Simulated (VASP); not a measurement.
# BaAuS2 (P2/c) in VASP: single point with r2SCAN

Aim: the single point of BaAuS2 with r2SCAN.

Everything below comes from runs of VASP 6.6.1. Logs are shortened: lines on timing, memory, paths and dates and some standing lists are left out, and cuts for length are marked.

### Step 1. The cell of the first run

The typed cell holds 8 atoms: a = 4.771 Å, b = 9.329 Å, c = 4.774 Å, α = 90.00°, β = 89.57°, γ = 90.00°.

### Step 2. Single point, r2SCAN

POSCAR reads:

```
BaAuS2
1.0
    4.7705010000      0.0000000000      0.0000000000
    0.0000000000      9.3290950000      0.0000000000
    0.0361600000      0.0000000000      4.7741650000
Ba Au S
2 2 4
Direct
    0.7500000000      0.1976000000      0.2500000000
    0.2500000000      0.8024000000      0.7500000000
    0.7500000000      0.5938000000      0.2500000000
    0.2500000000      0.4062000000      0.7500000000
    0.7500000000      0.8490000000      0.2500000000
    0.2500000000      0.1510000000      0.7500000000
    0.2500000000      0.5000000000      0.2500000000
    0.7500000000      0.5000000000      0.7500000000
```

INCAR.step1 reads:

```
SYSTEM = BaAuS2
PREC = Accurate ; ENCUT = 520
ISMEAR = -1 ; SIGMA = 0.1
LREAL = .FALSE. ; LASPH = .TRUE.
NELM = 80 ; NBANDS = 43
GGA = PE ; ALGO = Normal
EDIFF = 1E-4 ; LWAVE = .TRUE.
LCHARG = .FALSE.
```

INCAR.step2 reads:

```
SYSTEM = BaAuS2
PREC = Accurate ; ENCUT = 520
EDIFF = 1E-7 ; ISMEAR = -1
SIGMA = 0.1 ; LREAL = .FALSE.
LASPH = .TRUE. ; NELM = 80
ALGO = Normal ; ISIF = 2
LWAVE = .FALSE. ; LCHARG = .FALSE.
METAGGA = R2SCAN ; LMIXTAU = .TRUE.
NBANDS = 43 ; ISTART = 1
```

KPOINTS reads:

```
regular mesh
0
G
  4 2 4
  0 0 0
```

Potentials or basis: VASP PAW PBE potentials, release 64 (Ba_sv, Au, S).

Launch:

```
$ cat potpaw_PBE.64/Ba_sv/POTCAR potpaw_PBE.64/Au/POTCAR potpaw_PBE.64/S/POTCAR > POTCAR
$ cp INCAR.step1 INCAR
$ mpirun -np 1 vasp_std > vasp.out
$ cp INCAR.step2 INCAR
$ mpirun -np 1 vasp_std > vasp.out
```

OUTCAR:

```text
SYSTEM = BaAuS2
   PREC = Accurate
   ENCUT = 520
   EDIFF = 1E-7
   ISMEAR = -1
   LREAL = .FALSE.
   LASPH = .TRUE.
   NELM = 80
   ISIF = 2
   METAGGA = R2SCAN
   ISTART = 1

 ion  position               nearest neighbor table
   1  0.750  0.198  0.250-   5 3.25   6 3.39   6 3.39   6 3.42   6 3.42   7 3.69   7 3.69   8 3.70
                             8 3.70   3 3.70   4 3.88   4 3.88   4 3.91   4 3.91
   2  0.250  0.802  0.750-   6 3.25   5 3.39   5 3.39   5 3.42   5 3.42   8 3.69   8 3.69   7 3.70
                             7 3.70   4 3.70   3 3.88   3 3.88   3 3.91   3 3.91
   3  0.750  0.594  0.250-   5 2.38   7 2.54   7 2.54   8 2.54   8 2.54   1 3.70   2 3.88   2 3.88
                             2 3.91   2 3.91
   4  0.250  0.406  0.750-   6 2.38   8 2.54   8 2.54   7 2.54   7 2.54   2 3.70   1 3.88   1 3.88
                             1 3.91   1 3.91
   5  0.750  0.849  0.250-   3 2.38   1 3.25   2 3.39   2 3.39   2 3.42   2 3.42
   6  0.250  0.151  0.750-   4 2.38   2 3.25   1 3.39   1 3.39   1 3.42   1 3.42
   7  0.250  0.500  0.250-   3 2.54   3 2.54   4 2.54   4 2.54   1 3.69   1 3.69   2 3.70   2 3.70

   8  0.750  0.500  0.750-   4 2.54   4 2.54   3 2.54   3 2.54   2 3.69   2 3.69   1 3.70   1 3.70

  LATTYP: Found a simple monoclinic cell.
 ALAT       =     4.7705010000
 B/A-ratio  =     1.9555797179
 C/A-ratio  =     1.0007967586
 COS(beta)  =    -0.0075738821

  Lattice vectors:

 A1 = (   4.7705010000,   0.0000000000,   0.0000000000)
 A2 = (   0.0000000000,  -9.3290950000,   0.0000000000)
 A3 = (  -0.0361600000,   0.0000000000,  -4.7741650000)

Analysis of symmetry for initial positions (statically):
=====================================================================
 Subroutine PRICEL returns:
 Original cell was already a primitive cell.

 Routine SETGRP: Setting up the symmetry group for a
 simple monoclinic supercell.

 Subroutine GETGRP returns: Found  4 space group operations
 (whereof  2 operations were pure point group operations)
 out of a pool of  4 trial point group operations.

The static configuration has the point symmetry S_2 .
 The point group associated with its full space group is C_2h.

Analysis of symmetry for dynamics (positions and initial velocities):
=====================================================================
 Subroutine PRICEL returns:
 Original cell was already a primitive cell.

 Routine SETGRP: Setting up the symmetry group for a
 simple monoclinic supercell.

 Subroutine GETGRP returns: Found  4 space group operations
 (whereof  2 operations were pure point group operations)
 out of a pool of  4 trial point group operations.

The dynamic configuration has the point symmetry S_2 .
 The point group associated with its full space group is C_2h.

 Subroutine INISYM returns: Found  4 space group operations
[... 113 lines left out ...]
   TEBEG  =    0.0;   TEEND  =   0.0 temperature during run
   PSTRESS=    0.0 pullay stress
   NELECT =      66.0000    total number of electrons
   NUPDOWN=      -1.0000    fix difference up-down
   EMIN   =  10.00;   EMAX   =-10.00  energy-range for DOS
   EFERMI =   0.00;   METHOD = LEGACY
   ISMEAR =    -1;   SIGMA  =   0.10  broadening in eV -4-tet -1-fermi 0-gaus
   EFERMI_NEDOS =   21; number of points for ismear=-14 and -15
   IALGO  =     38    algorithm
   IMIX   =      4    mixing-type and parameters
     AMIX     =   0.40;   BMIX     =  1.00
     AMIX_MAG =   1.60;   BMIX_MAG =  1.00
  volume/ion in A,a.u.               =      26.56       179.23
  Fermi-wavevector in a.u.,A,eV,Ry     =   1.108722  2.095180 16.725146  1.229264
  Thomas-Fermi vector in A             =   2.245252
   LORBIT       =      0    0 simple, 1 ext, 2 COOP (PROOUT), +10 PAW based schemes
   METAGGA = R2SCAN    functional components
   LHFCALC =     F    Hartree Fock is set to
   AEXX    =    0.0000 exact exchange contribution
   IVDW    =     0    specifies the selected vdW correction
   LEPSILON=     F    determine dielectric tensor
   LRPA    =     F    only Hartree local field effects (RPA)
 non-spin polarized calculation
  energy-cutoff  :      520.00
  volume of cell :      212.47
 maximum number of plane-waves:      5756
   NGX = 17   NGY = 35   NGZ = 17

 number of electron      66.0000013 magnetization

 Free energy of the ion-electron system (eV)
  ---------------------------------------------------
  ext. energy  EPLUGINS =         0.00000000
  ---------------------------------------------------
  free energy    TOTEN  =      -194.87166000 eV

  energy without entropy =     -194.80479919  energy(sigma->0) =     -194.83822960

 E-fermi :   3.7851     XC(G=0):  -9.8693

 val. band max:        3.7363629215   @ k =   0.0000   0.5000   0.0000
 cond. band min:       3.8136289186   @ k =   0.2500   0.0000   0.0000
 fundamental gap:      0.0772659971
 Fermi energy:         3.7851277476

 k-point     1 :       0.0000    0.0000    0.0000
  band No.  band energies     occupation
      1     -24.7272      2.00000
      2     -24.7192      2.00000
      3     -11.0875      2.00000
      4      -9.5959      2.00000
      5      -9.5943      2.00000
      6      -9.5360      2.00000
[... 909 lines left out ...]
     42       8.8322      0.00000
     43       9.6040      0.00000

------------------------ aborting loop because EDIFF is reached ----------------------------------------

  FORCE on cell =-STRESS in cart. coord.  units (eV):
  Direction    XX          YY          ZZ          XY          YZ          ZX
  --------------------------------------------------------------------------------------
  -------------------------------------------------------------------------------------
  Total       -2.5146487      2.8382251     -2.5653786      0.0000000      0.0000000     -0.2489403
  in kB      -18.9621234     21.4021052    -19.3446608      0.0000000      0.0000000     -1.8771757
  external PRESSURE =      -5.6348930 kB  Pullay stress =       0.0000000 kB

 VOLUME and BASIS-vectors are now :
 -----------------------------------------------------------------------------
  energy-cutoff  :      520.00
  volume of cell :      212.47
      direct lattice vectors                 reciprocal lattice vectors
     4.770501000  0.000000000  0.000000000     0.209621589  0.000000000 -0.001587695
     0.000000000  9.329095000  0.000000000     0.000000000  0.107191534  0.000000000
     0.036160000  0.000000000  4.774165000     0.000000000  0.000000000  0.209460712

 POSITION                                       TOTAL-FORCE (eV/Angst)
 -----------------------------------------------------------------------------------
      3.58692      1.84343      1.19354         0.000000     -0.175611      0.000000
      1.21975      7.48567      3.58062         0.000000      0.175611      0.000000
      3.58692      5.53962      1.19354        -0.000000     -0.918088      0.000000
      1.21975      3.78948      3.58062        -0.000000      0.918088      0.000000
      3.58692      7.92040      1.19354         0.000000      1.210324      0.000000
      1.21975      1.40869      3.58062         0.000000     -1.210324      0.000000
      1.20167      4.66455      1.19354         0.000000     -0.002651      0.000000
      3.60500      4.66455      3.58062         0.000000      0.002651      0.000000
 -----------------------------------------------------------------------------------
    total drift:                                0.000000     -0.000000      0.000000

  FREE ENERGIE OF THE ION-ELECTRON SYSTEM (eV)
  ---------------------------------------------------
  free  energy   TOTEN  =      -194.8716600024 eV

  energy  without entropy=     -194.8047991877  energy(sigma->0) =     -194.83822960
```

Run time: 11 min. Hardware: 1 thread of Intel Xeon Platinum 8259CL at 2.50GHz (Skylake/Cascade Lake), shared host; peak memory 0.42 GiB.

What came out:

```
Free energy            : -194.8717 eV
Pressure               : -0.6 GPa
Largest force          : 1.210 eV/Å
Band gap on the k mesh : zero (bands 33 and 34 overlap by 1.70 eV)
```

Forces in eV/Å, atoms in the order of the input:
```
Ba   0.000 -0.176  0.000
Ba   0.000  0.176  0.000
Au   0.000 -0.918  0.000
Au   0.000  0.918  0.000
S    0.000  1.210  0.000
S    0.000 -1.210  0.000
S    0.000 -0.003  0.000
S    0.000  0.003  0.000
```

Stress tensor (GPa, compression positive):
```
-1.90  0.00 -0.19
 0.00  2.14  0.00
-0.19  0.00 -1.93
```

Caveat: the PAW data sets were made with another functional, which shifts forces and pressure a little; spin-orbit coupling is left out, which moves the levels of the heavy elements.
